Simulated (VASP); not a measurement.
Here is a VASP 6.6.1 calculation.

The input INCAR:

```
ALGO = Normal
DIPOL = 0.5 0.5 0.500
EDIFF = 1E-6
ENCUT = 400
GGA = PE
GGA_COMPAT = False
IDIPOL = 3
ISIF = 2
ISMEAR = 0
IVDW = 12
LASPH = True
LCHARG = False
LDIPOL = True
LREAL = False
LWAVE = False
NBANDS = 19
NELM = 120
NELMDL = -8
PREC = Accurate
SIGMA = 0.02
```

File KPOINTS:

```
k-points
0
Gamma
  9 9 1
```

File POSCAR:

```
ZrS2
1.0
    3.7100000000      0.0000000000      0.0000000000
   -1.8550000000      3.2129542480      0.0000000000
    0.0000000000      0.0000000000     32.0000000000
Zr S
1 2
Direct
    0.0000000000      0.0000000000      0.5000000000
    0.3333333333      0.6666666667      0.5465781250
    0.6666666667      0.3333333333      0.4534218750
```

Potentials or basis: VASP PAW PBE potentials, release 64 (Zr_sv, S).

Command:

```console
$ cat potpaw_PBE.64/Zr_sv/POTCAR potpaw_PBE.64/S/POTCAR > POTCAR
$ mpirun -np 1 vasp_std > vasp.out
```

(1) Predict the dispersion energy per atom.

(2) Predict the largest force.

(3) Predict the band gap on the k mesh.

Results:

(1) -0.235 eV.

(2) 0.627 eV/Å.

(3) 1.13 eV (least direct gap 1.67 eV).

Time and hardware: the PBE+D3(BJ) single point behind this (3 atoms in its input) needed 2.1 min on one MPI rank of Intel Xeon Platinum 8488C (Sapphire Rapids). The host was shared, so the time is rough.
